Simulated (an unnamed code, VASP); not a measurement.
# One calculation of Sn3S5, two programs

```
Sn S
1.0
     4.63096    0.00000    0.00000
     0.00000    4.76502    0.00000
     0.00000    0.00000    9.59582
Sn S
3 5
Direct
  0.00000 0.50000 0.76507
  0.00000 0.50000 0.23493
  0.50000 0.50000 0.50000
  0.00000 0.00000 0.50000
  0.00000 0.00000 0.00000
  0.50000 0.50000 0.00000
  0.50000 0.00000 0.74223
  0.50000 0.00000 0.25777
```

Change from the starting cell: species swapped into the Ti3Al5 type (Pmmm, No. 47).

Alike in both runs: task relaxation of cell and atoms; functional PBE; k mesh 4 × 4 × 2; occupations gaussian, width 0.2 eV; no spin polarisation.

|  | VASP | unnamed code |
| --- | --- | --- |
| version | VASP 6.6.1 | unnamed code |
| potentials or method | VASP PAW PBE potentials, release 64 (Sn_d, S) | scalar-relativistic, plane waves, PAW |
| plane-wave cutoff (eV) | 600 | 420 |
| valence electrons in the cell | 72 | 72 |

|  | VASP | unnamed code | unnamed code less VASP |
| --- | --- | --- | --- |
| gap on the k mesh at the Fermi level, each at its own relaxed structure (eV) | none | none | - |
| relaxed volume (Å³/atom) | 23.31 | 23.39 | +0.087 |
| relaxed length of the cell vector where the two differ most in proportion (Å) | 3.681 | 3.700 | +0.0191 |

A gap of «none» marks a metal or a gap that the smearing closes.

Cost of the runs:

|  | VASP | unnamed code |
| --- | --- | --- |
| wall time | not given | 138 s |
| run on | 1 core | 1 thread |
| processor | Intel Xeon 6975P-C (Granite Rapids) | Intel Xeon Platinum 8259CL (Skylake/Cascade Lake) |
| launch command | `mpirun -np 1 vasp_std > vasp.out` | `dft run input.yaml --threads 1 --pin off --max-ram 2560MiB --backend cpu --events-out ev --progress --plain --runs-dir out` |

Each time is that of a single run on a shared host, so it is rough. The unnamed code's time covers its whole relaxation, of 14 steps. The unnamed code was a development build.
